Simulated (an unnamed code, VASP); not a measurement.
**One calculation of BeZn3Se4, two programs**

```xyz
8
Lattice="-2.7938 2.7938 5.5792 2.7938 -2.7938 5.5792 2.7938 2.7938 -5.5792" Properties=species:S:1:pos:R:3 pbc="T T T"
Be    0.0000    0.0000    0.0000
Zn    0.0000    2.7938    2.7896
Zn    0.0000    0.0000    5.5792
Zn    2.7938    0.0000    2.7896
Se   -1.4917    1.4917    6.8983
Se    1.4917    1.4917    4.2602
Se    1.4917   -1.4917    6.8983
Se    1.3021    1.3021   -1.3191
```

Alike in both runs: functional PBE; k mesh 4 × 4 × 4; occupations gaussian, width 0.1 eV; no spin polarisation.

The unnamed code relaxed the structure, and its values are those at the end. VASP's run is a single point on that final structure, the one shown.

```csv
,VASP,unnamed code
version,VASP 6.6.1,unnamed code
potentials or method,"VASP PAW PBE potentials, release 64 (Be, Zn, Se)","scalar-relativistic, plane waves, PAW"
plane-wave cutoff (eV),520,420
valence electrons in the cell,62,102
```

```tsv
	VASP	unnamed code	unnamed code less VASP
gap on the k mesh at the Fermi level (eV)	1.75	1.75	-0.002
least direct gap on the mesh (eV)	1.75	1.75	-0.002
pressure (GPa)	0.4	0.2	-0.21
rms of the force components (eV/Å)	0.017	0.014	-0.0037
```

VASP's potentials hold 62 valence electrons a cell and the unnamed code's 102, so a difference there can come from the potentials and not from the codes.

Cost of the runs:

|  | unnamed code | VASP |
| --- | --- | --- |
| wall time | 83 s | not given |
| run on | 1 thread | 1 core |
| processor | AMD EPYC (Zen 3) | Intel Xeon Platinum 8488C (Sapphire Rapids) |
| launch command | `dft run input.yaml --threads 1 --pin off --max-ram 2560MiB --backend cpu --events-out ev --progress --plain --runs-dir out` | `mpirun -np 1 vasp_std > vasp.out` |

Each time is that of a single run on a shared host, so it is rough. The unnamed code's time covers its whole relaxation, of 4 steps. The unnamed code was a development build.
